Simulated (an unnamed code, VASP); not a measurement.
**N: VASP beside the unnamed code**

```
N
1.0
     6.11785    0.00000    0.00000
     0.00000    6.11785    0.00000
     0.00000    0.00000    6.11785
N
8
Direct
  0.05189 0.05189 0.05189
  0.44811 0.94811 0.55189
  0.55189 0.44811 0.94811
  0.94811 0.55189 0.44811
  0.94811 0.94811 0.94811
  0.55189 0.05189 0.44811
  0.44811 0.55189 0.05189
  0.05189 0.44811 0.55189
```

Alike in both runs: task relaxation of cell and atoms; functional PBEsol; k mesh 4 × 4 × 4; occupations gaussian, width 0.02 eV; no spin polarisation.

|  | VASP | unnamed code |
| --- | --- | --- |
| version | VASP 6.6.1 | unnamed code |
| potentials or method | VASP PAW PBE potentials, release 64 (N) | scalar-relativistic, plane waves, PAW |
| plane-wave cutoff (eV) | 600 | 420 |
| valence electrons in the cell | 40 | 40 |

The unnamed code gave:

```
gap on the k mesh at the Fermi level, each at its own relaxed structure (eV)  : 7.68
relaxed volume (Å³/atom)                                                      : 28.62
relaxed length of the cell vector where the two differ most in proportion (Å) : 6.118
```

Which values does VASP return?

gap on the k mesh at the Fermi level, each at its own relaxed structure (eV): 7.32; relaxed volume (Å³/atom): 24.18; relaxed length of the cell vector where the two differ most in proportion (Å): 5.783.

VASP's potentials were made for PBE, not for PBEsol. One of these differences is far larger than is usual between the two programs; its cause wasn't traced.

Noted on VASP's run: the standard files for N, O and F lose accuracy on very short bonds; the volume moved by over 15 %.
